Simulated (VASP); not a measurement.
Cl: single point with r2SCAN

Crystal: Cl.

```xyz
1
Lattice="0.0000 2.1778 2.1778 2.1778 0.0000 2.1778 2.1778 2.1778 0.0000" Properties=species:S:1:pos:R:3 pbc="T T T"
Cl    0.0000    0.0000    0.0000
```

| Item | Value |
| --- | --- |
| Program | VASP 6.6.1 |
| Task | single point |
| Functional | r2SCAN |
| Potentials or basis | VASP PAW PBE potentials, release 64 (Cl) |
| Cutoff | 520 eV |
| k mesh | 22 × 22 × 22 |
| Occupations | gaussian, width 0.1 eV |
| Spin | no spin polarisation |

```json
{"Pressure": "-0.1 GPa", "Band gap on the k mesh": "zero (an odd number of electrons rules out a gap without spin polarisation)"}
```

Levels at points of the mesh, in eV from the Fermi level:
```tsv
k point	band 2	band 3	band 4	band 5	band 6	band 7
(0.00, 0.00, 0.00)	0.86	0.86	0.86	11.13	14.85	14.85
(0.50, 0.00, 0.00)	-4.74	0.23	0.23	10.84	14.23	14.23
(0.50, 0.50, 0.00)	-4.20	-1.09	-1.09	8.61	9.90	21.86
```

Wall time 68 s on 1 thread of Intel Xeon 8481C, with other jobs on the host, peak memory 0.18 GiB.

Caveat: the PAW data sets were made with another functional, which shifts forces and pressure a little; an odd number of electrons without spin polarisation forces a metal; a magnetic or distorted state may lie lower.
